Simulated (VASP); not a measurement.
Runs of VASP 6.6.1 on SiC3. The structure is that of space group Pm-3m (No. 221), or close to it. The cells are those of the table. 

```csv
task,spin,cell,k mesh,gap on the mesh (eV),pressure (GPa),moment (μB)
single point,off,"a = 3.185 Å, 4 atoms",4 × 4 × 4,none,0.1,-
single point,collinear,"a = 3.771 Å, 4 atoms",4 × 4 × 4,none,(a),0.22
relaxation of cell and atoms,off,"relaxed from a = 3.212 Å, 4 atoms",14 × 14 × 14,none,0.0,-
relaxation of cell and atoms,off,"relaxed from a = 3.771 Å, 4 atoms",4 × 4 × 4,none,-0.6,-
single point,collinear,"a = 3.212 Å, 4 atoms",6 × 6 × 6,none,(b),0.00
```

Alike in all rows: level PBE; potentials or basis VASP PAW PBE potentials, release 64 (Si, C); cutoff (eV) 600; smearing gaussian 0.1 eV.

Problem. Fill in the values left out.

Solution. (a) -26.1; (b) 0.2.

Caveats: some runs use coarse meshes; a moment this small can come from the mesh or the smearing (at least some runs).

A gap of «none» marks levels without a gap at the run's occupations.

Wall-clock times with 4 atoms in the input: PBE single point (3 runs), 7.9 to 51 s each; PBE cell relaxation (2 runs), 33 s to 1.8 min each. They ran on one MPI rank of Intel Xeon (Emerald Rapids) or Intel Xeon 8481C. Each time covers all that its run computed. The hosts were shared with other jobs, which can slow a run.
